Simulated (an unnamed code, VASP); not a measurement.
One calculation of NaI, two programs

The input INCAR:

```
SYSTEM = NaI
PREC     = Accurate       ! precision mode
ENCUT    = 600            ! plane-wave cutoff, eV
EDIFF    = 1E-6           ! SCF threshold, eV
ISMEAR   = -1             ! smearing method
SIGMA    = 0.08           ! smearing width, eV
LREAL    = .FALSE.        ! projectors in reciprocal space
LASPH    = .TRUE.         ! aspherical terms in the spheres
NELM     = 100            ! most SCF steps
ALGO     = Normal         ! electronic algorithm
ISIF     = 3              ! what is computed and relaxed
LWAVE    = .FALSE.        ! write WAVECAR
LCHARG   = .FALSE.        ! write CHGCAR
GGA      = PE             ! functional
IBRION   = 2              ! ionic algorithm
NSW      = 100            ! ionic steps
EDIFFG   = -0.005         ! ionic threshold
```

Contents of KPOINTS:

```
Automatic mesh
0
G
  11 11 11
  0 0 0
```

POSCAR

```
NaI
1.0
    0.0000000000      2.9445924277      2.9445924277
    2.9445924277      0.0000000000      2.9445924277
    2.9445924277      2.9445924277      0.0000000000
Na I
1 1
Direct
    0.0000000000      0.0000000000      0.0000000000
    0.5000000000      0.5000000000      0.5000000000
```

Input for the unnamed code:

```yaml
crystal:
  lattice:
    - [0.0, 2.9445924277, 2.9445924277]
    - [2.9445924277, 0.0, 2.9445924277]
    - [2.9445924277, 2.9445924277, 0.0]
  atoms:
    - { symbol: Na, position: [0.0, 0.0, 0.0] }
    - { symbol: I, position: [0.5, 0.5, 0.5] }
kpoints:
  mp_grid: { grid: [11, 11, 11] }
scf:
  occupations: { method: fermi_dirac, width: 0.08 }
hamiltonian:
  xc: pbe
  pseudopotentials: { kind: paw }
output:
  forces: true
  stress: true
relax:
  f_tol: 0.005
  max_steps: 80
  cell: {}
```

Alike in both runs: task relaxation of cell and atoms; functional PBE; k mesh 11 × 11 × 11; occupations fermi-dirac, width 0.08 eV; no spin polarisation.

```csv
,VASP,unnamed code
version,VASP 6.6.1,unnamed code
potentials or method,"VASP PAW PBE potentials, release 64 (Na_pv, I)","PAW with the unnamed code's default frozen-core files, scalar-relativistic"
plane-wave cutoff (eV),600,420
valence electrons in the cell,14,26
```

|  | VASP | unnamed code | unnamed code less VASP |
| --- | --- | --- | --- |
| relaxed volume (Å³/atom) | 34.81 | 34.78 | -0.029 |
| relaxed length of the cell vector where the two differ most in proportion (Å) | 4.618 | 4.616 | -0.0013 |

VASP's potentials hold 14 valence electrons a cell and the unnamed code's 26, so a difference there can come from the potentials and not from the codes.

Spin-orbit coupling is off throughout. Noted on VASP's run: the volume moved by over 15 %.

Cost of the runs:

- unnamed code: 20 s of wall time on 1 thread of an Arm Neoverse V2, started by `dft run input.yaml --threads 1 --pin off --max-ram 2048MiB --backend cpu --events-out ev --progress --plain --runs-dir out`.

Each time is that of a single run on a host shared with other jobs, which can slow it. The unnamed code's time covers its whole relaxation, of 9 steps. The unnamed code was a development build. These times show the scale of the cost.
